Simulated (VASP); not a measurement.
A run of VASP 6.6.1:

INCAR

```
ALGO = Normal ; DIPOL = 0.5 0.5 0.348
EDIFF = 1E-6 ; ENCUT = 400
GGA = PE ; GGA_COMPAT = False
IDIPOL = 3 ; ISIF = 2
ISMEAR = 0 ; LASPH = True
LCHARG = False ; LDIPOL = True
LREAL = False ; LWAVE = False
NBANDS = 19 ; NELM = 120
NELMDL = -8 ; PREC = Accurate
SIGMA = 0.04
```

KPOINTS

```
k-points
0
Gamma
  12 12 1
```

Contents of POSCAR:

```
ZrSe2
1.0
    3.8169908130      0.0000000000      0.0000000000
   -1.9084954065      3.3056110100      0.0000000000
    0.0000000000      0.0000000000     26.5600000000
Se Zr
2 1
Direct
    0.3333333333      0.6666666667      0.2890507827
    0.6666666667      0.3333333333      0.4068600642
    0.0000000000      0.0000000000      0.3479826583
```

Potentials or basis: VASP PAW PBE potentials, release 64 (Se, Zr_sv).

Run with:

```console
$ cat potpaw_PBE.64/Se/POTCAR potpaw_PBE.64/Zr_sv/POTCAR > POTCAR
$ mpirun -np 1 vasp_std > vasp.out
```

Hardware: 1 thread of Intel Xeon 8481C, with other jobs on the host.

Q: How long does it take, and how much memory?

A: It took 5.7 min on 1 thread of Intel Xeon 8481C, with other jobs on the host, peak memory 0.38 GiB. Counts: scf iterations 25, k points 19.
